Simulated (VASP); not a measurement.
# Li15O8 (a cell with a defect) in VASP: single point with PBE

Aim: the single point of Li15O8 (a cell with a defect) with PBE.

Program: VASP 6.6.1. These are calculated values, not measurements. Logs are shortened: lines on timing, memory, paths and dates and some standing lists are left out, and cuts for length are marked.

## Step 1: The cell of the first run

The cell holds a defect, 23 atoms: a = 6.542 Å, b = 6.542 Å, c = 6.542 Å, α = 60.00°, β = 60.00°, γ = 60.00°.

## Step 2: Single point, PBE

File INCAR:

```
PREC     = Accurate       # precision mode
ENCUT    = 650            # plane-wave cutoff, eV
EDIFF    = 1E-6           # SCF threshold, eV
ISMEAR   = 0              # smearing method
SIGMA    = 0.05           # smearing width, eV
LREAL    = False          # projectors in reciprocal space
LASPH    = True           # aspherical terms in the spheres
NELM     = 120            # most SCF steps
ALGO     = Normal         # electronic algorithm
ISIF     = 2              # what is computed and relaxed
LWAVE    = False          # write WAVECAR
LCHARG   = True           # write CHGCAR
GGA      = PE             # functional
LELF     = True           # ELF
LVHAR    = True         
NBANDS   = 64             # bands
NELECT   = 94.0         
GGA_COMPAT= False
```

File KPOINTS:

```
Automatic mesh
0
Gamma
  4 4 4
```

File POSCAR:

```
Li15O8
1.0
   -4.6257010038     -4.6257010038      0.0000000000
   -4.6257010038      0.0000000000     -4.6257010038
    0.0000000000     -4.6257010038     -4.6257010038
Li O
15 8
Direct
    0.8745225852      0.3754773598      0.3754773598
    0.3879117994      0.8781354430      0.3671292197
    0.8668234278      0.8781356591      0.3671292197
    0.3879117994      0.3671292197      0.8781354430
    0.8668234278      0.3671292197      0.8781356591
    0.3746770486      0.8753231125      0.8753231125
    0.8590307711      0.8909690654      0.8909690654
    0.1254775221      0.1245226398      0.1245226398
    0.4999999996      0.2500000538      0.2500000538
    0.1331764633      0.6218643396      0.1328707799
    0.6120881998      0.6218644477      0.1328708880
    0.1331764633      0.1328707799      0.6218643396
    0.6120881998      0.1328708880      0.6218644477
    0.1409693362      0.6090307172      0.6090307172
    0.6253230586      0.6246768863      0.6246768863
    0.4999999996      0.5190548412     -0.0190547335
    0.9999998911      0.4976429514      0.0023571562
    0.4909623424      0.9991359139     -0.0008640852
    1.0107657188      0.9991359139     -0.0008640852
    0.5090375487      0.5008640848      0.5008640848
    0.9892343877      0.5008640848      0.5008640848
    0.4999999996      0.9809452657      0.5190548412
    0.9999998911      1.0023571554      0.4976429514
```

Potentials or basis: VASP PAW PBE potentials, release 64 (Li_sv, O).

The run is started by

```bash
$ cat potpaw_PBE.64/Li_sv/POTCAR potpaw_PBE.64/O/POTCAR > POTCAR
$ mpirun -np 1 vasp_std > vasp.out
```

OUTCAR:

```text
PREC = Accurate
   ENCUT = 650
   EDIFF = 1E-6
   ISMEAR = 0
   LREAL = False
   LASPH = True
   NELM = 120
   ISIF = 2
   GGA = PE
   NELECT = 94.0

 ion  position               nearest neighbor table
   1  0.875  0.375  0.375-  20 1.95  21 1.95  17 1.99  23 1.99  15 2.31   8 2.32  12 2.34  10 2.34
                            13 2.34  11 2.34
   2  0.388  0.878  0.367-  22 1.97  18 1.97  20 2.02  23 2.07  11 2.27  15 2.29   8 2.34  12 2.36
                            14 2.39   9 2.53
   3  0.867  0.878  0.367-  22 1.97  19 1.97  21 2.02  23 2.07  10 2.27  15 2.29   8 2.34  13 2.36
                            14 2.39   9 2.53
   4  0.388  0.367  0.878-  16 1.97  18 1.97  20 2.02  17 2.07  13 2.27  15 2.29   8 2.34  10 2.36
                            14 2.39   9 2.53
   5  0.867  0.367  0.878-  16 1.97  19 1.97  21 2.02  17 2.07  12 2.27  15 2.29   8 2.34  11 2.36
                            14 2.39   9 2.53
   6  0.375  0.875  0.875-  16 1.90  22 1.90  18 1.94  19 1.94  11 2.29  13 2.29  12 2.29  10 2.29
                             8 2.31  15 2.32
   7  0.859  0.891  0.891-  18 1.97  19 1.97  17 2.10  23 2.10  11 2.39  13 2.39  12 2.39  10 2.39
[... 20 lines left out ...]
  18  0.491  0.999  0.999-   6 1.94   8 1.95   2 1.97   4 1.97   7 1.97  11 2.02  13 2.02
  19  0.011  0.999  0.999-   6 1.94   8 1.95   3 1.97   5 1.97   7 1.97  10 2.02  12 2.02
  20  0.509  0.501  0.501-  15 1.94   1 1.95  13 1.97  11 1.97  14 1.97   2 2.02   4 2.02
  21  0.989  0.501  0.501-  15 1.94   1 1.95  12 1.97  10 1.97  14 1.97   3 2.02   5 2.02
  22  0.500  0.981  0.519-   9 1.76   6 1.90  15 1.90   3 1.97  13 1.97  12 1.97   2 1.97
  23  1.000  0.002  0.498-   1 1.99   8 1.99  12 2.07  13 2.07   3 2.07   2 2.07   7 2.10  14 2.10

  LATTYP: Found a face centered cubic cell.
 ALAT       =     9.2514020076

  Lattice vectors:

 A1 = (  -4.6257010038,  -4.6257010038,   0.0000000000)
 A2 = (  -4.6257010038,   0.0000000000,  -4.6257010038)
 A3 = (   0.0000000000,  -4.6257010038,  -4.6257010038)

Analysis of symmetry for initial positions (statically):
=====================================================================
 Subroutine PRICEL returns:
 Original cell was already a primitive cell.

 Routine SETGRP: Setting up the symmetry group for a
 face centered cubic supercell.

 Subroutine GETGRP returns: Found  8 space group operations
 (whereof  2 operations were pure point group operations)
 out of a pool of 48 trial point group operations.

The static configuration has the point symmetry C_1h.
 The point group associated with its full space group is D_2h.

Analysis of symmetry for dynamics (positions and initial velocities):
=====================================================================
 Subroutine PRICEL returns:
 Original cell was already a primitive cell.

 Routine SETGRP: Setting up the symmetry group for a
 face centered cubic supercell.

 Subroutine GETGRP returns: Found  8 space group operations
 (whereof  2 operations were pure point group operations)
 out of a pool of 48 trial point group operations.

The dynamic configuration has the point symmetry C_1h.
 The point group associated with its full space group is D_2h.

 Subroutine INISYM returns: Found  8 space group operations
 (whereof  2 operations are pure point group operations),
 and found     1 'primitive' translations

----------------------------------------------------------------------------------------

                                     Primitive cell

  volume of cell :     197.9533

  direct lattice vectors                    reciprocal lattice vectors
    -4.625701004 -4.625701004  0.000000000    -0.108091725 -0.108091725  0.108091725
    -4.625701004  0.000000000 -4.625701004    -0.108091725  0.108091725 -0.108091725
     0.000000000 -4.625701004 -4.625701004     0.108091725 -0.108091725 -0.108091725

  length of vectors
     6.541729095  6.541729095  6.541729095     0.187220359  0.187220359  0.187220359

  position of ions in fractional coordinates (direct lattice)
     0.874522585  0.375477360  0.375477360
     0.387911799  0.878135443  0.367129220
     0.866823428  0.878135659  0.367129220
     0.387911799  0.367129220  0.878135443
     0.866823428  0.367129220  0.878135659
     0.374677049  0.875323112  0.875323112
[... 15 lines left out ...]
     0.500000000  0.980945266  0.519054841
     0.999999891  0.002357155  0.497642951

  ion indices of the primitive-cell ions
   primitive index   ion index
                 1           1
                 2           2
                 3           3
                 4           4
                 5           5
                 6           6
[... 15 lines left out ...]
                22          22
                23          23

----------------------------------------------------------------------------------------

 KPOINTS: Automatic mesh

Automatic generation of k-mesh.
 Grid dimensions read from file:
 generate k-points for:    4    4    4

 Generating k-lattice:

  Cartesian coordinates                     Fractional coordinates (reciprocal lattice)
    -0.027022931 -0.027022931  0.027022931     0.250000000  0.000000000  0.000000000
    -0.027022931  0.027022931 -0.027022931     0.000000000  0.250000000  0.000000000
     0.027022931 -0.027022931 -0.027022931     0.000000000  0.000000000  0.250000000

  Length of vectors
     0.046805090  0.046805090  0.046805090

  Shift w.r.t. Gamma in fractional coordinates (k-lattice)
     0.000000000  0.000000000  0.000000000

 Subroutine IBZKPT returns following result:
 ===========================================

 Found     18 irreducible k-points:

 Following reciprocal coordinates:
            Coordinates               Weight
  0.000000  0.000000  0.000000      1.000000
  0.250000  0.000000  0.000000      4.000000
  0.000000  0.250000  0.000000      4.000000
  0.500000  0.000000  0.000000      2.000000
  0.000000  0.500000  0.000000      2.000000
  0.250000  0.250000  0.000000      4.000000
[... 10 lines left out ...]
 -0.250000  0.500000  0.250000      4.000000
  0.500000  0.250000 -0.250000      2.000000
   k-points           NKPTS =     18   k-points in BZ     NKDIM =     18   number of bands    NBANDS=     64
   number of dos      NEDOS =    301   number of ions     NIONS =     23
   total plane-waves  NPLWV = 157464
   dimension x,y,z NGX =    54 NGY =   54 NGZ =   54
   dimension x,y,z NGXF=   108 NGYF=  108 NGZF=  108
   ions per type =              15   8
   NGX,Y,Z   is equivalent  to a cutoff of  13.72, 13.72, 13.72 a.u.
   NGXF,Y,Z  is equivalent  to a cutoff of  27.45, 27.45, 27.45 a.u.
 SYSTEM =  unknown system
   PREC   = accura    normal or accurate (medium, high low for compatibility)
   ISTART =      0    job   : 0-new  1-cont  2-samecut
   ICHARG =      2    charge: 1-file 2-atom 10-const
   ISPIN  =      1    spin polarized calculation?
   LNONCOLLINEAR =      F non collinear calculations
   LSORBIT =      F    spin-orbit coupling
   LASPH  =      T    aspherical Exc in radial PAW
   ENCUT  =  650.0 eV  47.77 Ry    6.91 a.u.  13.60 13.60 13.60*2*pi/ulx,y,z
   NELM   =    120;   NELMIN=  2; NELMDL= -5     # of ELM steps
   EDIFF  = 0.1E-05   stopping-criterion for ELM
   LREAL  =      F    real-space projection
   EDIFFG = 0.1E-04   stopping-criterion for IOM
   NSW    =      0    number of steps for IOM
   IBRION =     -1    ionic relax: 0-MD 1-quasi-New 2-CG
   NFREE  =      0    steps in history (QN), initial steepest desc. (CG)
   ISIF   =      2    stress and relaxation
   ISYM   =      2    0-nonsym 1-usesym 2-fastsym
   POTIM  = 0.5000    time-step for ionic-motion
   TEBEG  =    0.0;   TEEND  =   0.0 temperature during run
   PSTRESS=    0.0 pullay stress
   NELECT =      94.0000    total number of electrons
   NUPDOWN=      -1.0000    fix difference up-down
   EMIN   =  10.00;   EMAX   =-10.00  energy-range for DOS
   EFERMI =   0.00;   METHOD = LEGACY
   ISMEAR =     0;   SIGMA  =   0.05  broadening in eV -4-tet -1-fermi 0-gaus
   EFERMI_NEDOS =   21; number of points for ismear=-14 and -15
   IALGO  =     38    algorithm
   IMIX   =      4    mixing-type and parameters
     AMIX     =   0.40;   BMIX     =  1.00
     AMIX_MAG =   1.60;   BMIX_MAG =  1.00
  volume/ion in A,a.u.               =       8.61        58.08
  Fermi-wavevector in a.u.,A,eV,Ry     =   1.277213  2.413582 22.194807  1.631272
  Thomas-Fermi vector in A             =   2.409825
   LORBIT       =      0    0 simple, 1 ext, 2 COOP (PROOUT), +10 PAW based schemes
   GGA     = PE    functional components
   LHFCALC =     F    Hartree Fock is set to
   AEXX    =    0.0000 exact exchange contribution
   IVDW    =     0    specifies the selected vdW correction
   LEPSILON=     F    determine dielectric tensor
   LRPA    =     F    only Hartree local field effects (RPA)
 non-spin polarized calculation
 Gauss-broadening in eV      SIGMA  =   0.05
  energy-cutoff  :      650.00
  volume of cell :      197.95
 maximum number of plane-waves:      7462
   NGX = 27   NGY = 27   NGZ = 27

 number of electron      93.9999975 magnetization

 Free energy of the ion-electron system (eV)
  ---------------------------------------------------
  ext. energy  EPLUGINS =         0.00000000
  ---------------------------------------------------
  free energy    TOTEN  =      -108.11819077 eV

  energy without entropy =     -108.11819077  energy(sigma->0) =     -108.11819077

 E-fermi :   1.4889     XC(G=0):  -9.6420

 val. band max:        1.1530202179   @ k =   0.0000   0.0000   0.0000
 cond. band min:       5.9238041375   @ k =   0.0000   0.0000   0.0000
 fundamental gap:      4.7707839196
 Fermi energy:         1.4888650231

 k-point     1 :       0.0000    0.0000    0.0000
  band No.  band energies     occupation
      1     -42.1416      2.00000
      2     -41.9964      2.00000
      3     -41.9649      2.00000
      4     -41.9250      2.00000
      5     -41.9241      2.00000
      6     -41.9096      2.00000
[... 1105 lines left out ...]
     58      11.7595      0.00000
     59      11.8717      0.00000
 [bands above 59 left out]

------------------------ aborting loop because EDIFF is reached ----------------------------------------

  FORCE on cell =-STRESS in cart. coord.  units (eV):
  Direction    XX          YY          ZZ          XY          YZ          ZX
  --------------------------------------------------------------------------------------
  -------------------------------------------------------------------------------------
  Total        6.1581921      6.1581921      4.4237126     -0.4777537      0.0000000      0.0000000
  in kB       49.8426529     49.8426529     35.8042696     -3.8668024      0.0000000      0.0000000
  external PRESSURE =      45.1631918 kB  Pullay stress =       0.0000000 kB

 VOLUME and BASIS-vectors are now :
 -----------------------------------------------------------------------------
  energy-cutoff  :      650.00
  volume of cell :      197.95
      direct lattice vectors                 reciprocal lattice vectors
    -4.625701004 -4.625701004  0.000000000    -0.108091725 -0.108091725  0.108091725
    -4.625701004  0.000000000 -4.625701004    -0.108091725  0.108091725 -0.108091725
     0.000000000 -4.625701004 -4.625701004     0.108091725 -0.108091725 -0.108091725

 POSITION                                       TOTAL-FORCE (eV/Angst)
 -----------------------------------------------------------------------------------
     -5.78213     -5.78213     -3.47369        -0.000000     -0.000000      0.002205
     -5.85636     -3.49259     -5.76022         0.014892      0.000155     -0.006669
     -8.07166     -5.70790     -5.76022        -0.000155     -0.014892     -0.006669
     -3.49259     -5.85636     -5.76022         0.000155      0.014892     -0.006669
     -5.70790     -8.07166     -5.76022        -0.014892     -0.000155     -0.006669
     -5.78213     -5.78213     -8.09797        -0.000000     -0.000000      0.013075
[... 15 lines left out ...]
     -6.85041     -4.71384     -6.93855         0.014471     -0.014471     -0.000000
     -4.63660     -6.92765     -2.31285        -0.002864      0.002864      0.000000
 -----------------------------------------------------------------------------------
    total drift:                                0.000436     -0.000019      0.004688

  FREE ENERGIE OF THE ION-ELECTRON SYSTEM (eV)
  ---------------------------------------------------
  free  energy   TOTEN  =      -108.1181907735 eV

  energy  without entropy=     -108.1181907735  energy(sigma->0) =     -108.11819077
```

It took 12 min on 1 thread of Oxide Virtual Turin-like, shared host; peak memory 0.47 GiB.

What came out:

```yaml
Free_energy: -108.1182 eV
Largest_force: 0.020 eV/Å
```

Forces on the atoms (eV/Å):
```
Li   0.000  0.000  0.002
Li   0.015  0.000 -0.007
Li   0.000 -0.015 -0.007
Li   0.000  0.015 -0.007
Li  -0.015  0.000 -0.007
Li   0.000  0.000  0.013
Li   0.000  0.000  0.003
Li   0.000  0.000 -0.002
Li   0.000  0.000  0.000
Li   0.000  0.015  0.007
Li  -0.015  0.000  0.007
Li   0.015  0.000  0.007
Li   0.000 -0.015  0.007
Li   0.000  0.000 -0.003
Li   0.000  0.000 -0.013
O   -0.014  0.014  0.000
O    0.003 -0.003  0.000
O   -0.009 -0.009  0.003
O    0.009  0.009  0.003
O    0.009  0.009 -0.003
O   -0.009 -0.009 -0.003
O    0.014 -0.014  0.000
O   -0.003  0.003  0.000
```

Levels at points of the mesh, in eV from the Fermi level:
| k point | band 44 | band 45 | band 46 | band 47 | band 48 | band 49 | band 50 | band 51 |
| --- | --- | --- | --- | --- | --- | --- | --- | --- |
| (0.00, 0.00, 0.00) | -0.60 | -0.42 | -0.34 | -0.34 | 4.43 | 4.56 | 4.76 | 4.89 |
| (0.50, 0.00, 0.00) | -0.83 | -0.55 | -0.54 | -0.53 | 5.70 | 5.91 | 6.16 | 6.46 |
| (0.00, 0.50, 0.00) | -0.62 | -0.57 | -0.48 | -0.48 | 5.78 | 5.89 | 6.11 | 6.41 |
| (0.50, 0.50, 0.00) | -0.82 | -0.80 | -0.74 | -0.62 | 5.45 | 5.56 | 6.60 | 6.88 |
| (0.00, 0.50, 0.50) | -0.84 | -0.81 | -0.79 | -0.62 | 5.59 | 5.71 | 6.24 | 6.86 |

Caveat: the cell carries a net charge on a neutralising background, which shifts energy and pressure; the cell is charged against a uniform background, so pressure and absolute levels hang on convention.
